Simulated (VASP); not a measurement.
Wanted: the native input for a VASP 6.6.1 run.

| Quantity | Value |
| --- | --- |
| Task | single point |
| Functional | LDA |
| Potentials or basis | VASP PAW LDA potentials, release 64 (B, As) |
| Cutoff | 500 eV |
| k mesh | 10 × 10 × 10 |
| Occupations | gaussian, width 0.01 eV |
| Spin | no spin polarisation |
| Dipole correction | no |
| Further INCAR settings | ALGO = Normal; EDIFF = 1e-06; NBANDS = 11 |

The structure of BAs lies in POSCAR:

```
BAs
1.0
    0.0000000000      2.3232796409      2.3232796409
    2.3232796409      0.0000000000      2.3232796409
    2.3232796409      2.3232796409      0.0000000000
B As
1 1
Direct
    0.0000000000      0.0000000000      0.0000000000
    0.7500000000      0.7500000000      0.7500000000
```

These files were run (other wordings do the same):

INCAR

```
SYSTEM = BAs
PREC     = Accurate       ! precision mode
ENCUT    = 500            ! plane-wave cutoff, eV
EDIFF    = 1E-6           ! SCF threshold, eV
ISMEAR   = 0              ! smearing method
SIGMA    = 0.01           ! smearing width, eV
LREAL    = .FALSE.        ! projectors in reciprocal space
LASPH    = .TRUE.         ! aspherical terms in the spheres
NELM     = 120            ! most SCF steps
ALGO     = Normal         ! electronic algorithm
ISIF     = 2              ! what is computed and relaxed
LWAVE    = .FALSE.        ! write WAVECAR
LCHARG   = .FALSE.        ! write CHGCAR
GGA      = CA             ! functional
NBANDS   = 11             ! bands
GGA_COMPAT= .FALSE.
```

KPOINTS

```
Automatic mesh
0
G
  10 10 10
  0 0 0
```

Potentials or basis: VASP PAW LDA potentials, release 64 (B, As).

The run is started by

```sh
$ cat potpaw_LDA.64/B/POTCAR potpaw_LDA.64/As/POTCAR > POTCAR
$ mpirun -np 1 vasp_std > vasp.out
```

It gave:

* Pressure: 10.2 GPa
* Band gap on the k mesh: 1.05 eV (least direct gap 3.36 eV)

Caveat: the cell stands under pressure.

It took 7.6 s on 1 thread of Intel(R) Xeon(R) Processor (Emerald Rapids) (shared host), peak memory 0.13 GiB.
